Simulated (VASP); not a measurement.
Here is a VASP 6.6.1 calculation.

INCAR

```
SYSTEM = CO
ALGO     = Normal         ! electronic algorithm
EDIFF    = 1E-6           ! SCF threshold, eV
ENCUT    = 1340           ! plane-wave cutoff, eV
GGA      = PE             ! functional
GGA_COMPAT= .FALSE.      
ISIF     = 2              ! what is computed and relaxed
ISMEAR   = 0              ! smearing method
LASPH    = .TRUE.         ! aspherical terms in the spheres
LCHARG   = .FALSE.        ! write CHGCAR
LREAL    = .FALSE.        ! projectors in reciprocal space
LWAVE    = .FALSE.        ! write WAVECAR
NBANDS   = 30             ! bands
NELM     = 120            ! most SCF steps
PREC     = Accurate       ! precision mode
SIGMA    = 0.02           ! smearing width, eV
```

Contents of KPOINTS:

```
k-points
0
G
  4 4 4
  0 0 0
```

File POSCAR:

```
CO
1.0
    6.0978309349      0.0000000000      0.0000000000
    0.0000000000      6.0978309349      0.0000000000
    0.0000000000      0.0000000000      6.0978309349
C O
4 4
Direct
    0.9661477803      0.9661477803      0.9661477803
    0.5338522197      0.0338522197      0.4661477803
    0.4661477803      0.5338522197      0.0338522197
    0.0338522197      0.4661477803      0.5338522197
    0.0736114394      0.0736114394      0.0736114394
    0.4263885606      0.9263885606      0.5736114394
    0.5736114394      0.4263885606      0.9263885606
    0.9263885606      0.5736114394      0.4263885606
```

Potentials or basis: VASP PAW PBE potentials, release 64 (C_h, O_h).

Launch:

```bash
$ cat potpaw_PBE.64/C_h/POTCAR potpaw_PBE.64/O_h/POTCAR > POTCAR
$ mpirun -np 1 vasp_std > vasp.out
```

(1) Estimate the band gap on the k mesh.

(2) What does it give for the pressure?

(3) Estimate the largest force.

## Answers

(1) 6.31 eV (least direct gap 6.32 eV).

(2) -0.1 GPa.

(3) 0.021 eV/Å.

Caveat: this functional lacks dispersion, which holds the molecules together, so the pressure and a relaxed volume are unreliable.

Timing: the PBE single point behind this (8 atoms in its input) took 4.2 min (wall time) on one MPI rank of AMD EPYC 9R14 (Zen 4). The host was shared, so the time is rough.
